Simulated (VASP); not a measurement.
A run of VASP 6.6.1:

The input INCAR:

```
SYSTEM = Ga2SiS
PREC = Accurate
ENCUT = 500
EDIFF = 1E-6
ISMEAR = 0
SIGMA = 0.15
LREAL = .FALSE.
LASPH = .TRUE.
NELM = 120
ALGO = Normal
ISIF = 2
LWAVE = .FALSE.
LCHARG = .FALSE.
GGA = PE
NBANDS = 26
GGA_COMPAT = .FALSE.
```

File KPOINTS:

```
Automatic mesh
0
G
  3 3 4
  0 0 0
```

The input POSCAR:

```
Ga2SiS
1.0
    4.3538741840     -3.5125106821     -0.5475407275
    4.3538741840      3.5125106821     -0.5475407275
   -2.9734958501      0.0000000000      3.7639471778
Ga Si S
2 1 1
Direct
    0.0000000000      0.5000000000      0.0000000000
    0.5000000000      0.0000000000      0.0000000000
    0.0000000000      0.0000000000      0.5000000000
    0.0000000000      0.0000000000      0.0000000000
```

Potentials or basis: VASP PAW PBE potentials, release 64 (Ga_d, Si, S).

Launch:

```console
$ cat potpaw_PBE.64/Ga_d/POTCAR potpaw_PBE.64/Si/POTCAR potpaw_PBE.64/S/POTCAR > POTCAR
$ mpirun -np 1 vasp_std > vasp.out
```

Hardware: 1 thread of Intel(R) Xeon(R) Processor (Emerald Rapids) (shared host).

Q: How long does it take, and how much memory?

A: Run time: 48 s on 1 thread of Intel(R) Xeon(R) Processor (Emerald Rapids) (shared host), peak memory 0.25 GiB. Counts: scf iterations 15, k points 14.
